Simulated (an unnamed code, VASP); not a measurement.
**AlN in VASP and in the unnamed code**

```
CELL_PARAMETERS angstrom
3.14492 0.00000 0.00000
-1.57246 2.72358 0.00000
0.00000 0.00000 4.95127
ATOMIC_POSITIONS crystal
Al 0.33333 0.66667 0.99848
Al 0.66667 0.33333 0.49848
N 0.33333 0.66667 0.38352
N 0.66667 0.33333 0.88352
```

Change from the starting cell: strained cell.

Alike in both runs: functional PBEsol; k mesh 9 × 9 × 4; occupations gaussian, width 0.02 eV; no spin polarisation.

The unnamed code relaxed the structure, and its values are those at the end. VASP's run is a single point on that final structure, the one shown.

|  | VASP | unnamed code |
| --- | --- | --- |
| version | VASP 6.6.1 | unnamed code |
| potentials or method | VASP PAW PBE potentials, release 64 (Al, N) | scalar-relativistic, plane waves, PAW |
| plane-wave cutoff (eV) | 600 | 600 |
| valence electrons in the cell | 16 | 16 |

|  | VASP | unnamed code | unnamed code less VASP |
| --- | --- | --- | --- |
| gap on the k mesh at the Fermi level (eV) | 3.91 | 3.89 | -0.013 |
| least direct gap on the mesh (eV) | 3.91 | 3.89 | -0.013 |
| pressure (GPa) | -3.1 | -2.8 | +0.21 |

VASP's potentials were made for PBE, not for PBEsol. With one functional, cell and mesh, what is left measures potentials, basis and numerics. The unnamed code's warnings: stress scf threshold loose.

Cost of the runs:

|  | VASP | unnamed code |
| --- | --- | --- |
| wall time | not given | 3.3 s |
| run on | 1 core | 4 threads |
| processor | Intel Xeon 8259CL | Intel Xeon Platinum 8259CL (Skylake/Cascade Lake) |
| launch command | `mpirun -np 1 vasp_std > vasp.out` | `dft run input.yaml --threads 4 --pin off --max-ram 10240MiB --backend cpu --events-out ev --progress --plain --runs-dir out` |

Each run was timed once on a host shared with other jobs, which can slow it. The unnamed code's time covers its whole relaxation, of 3 steps. The unnamed code was a development build. These times show the scale of the cost.
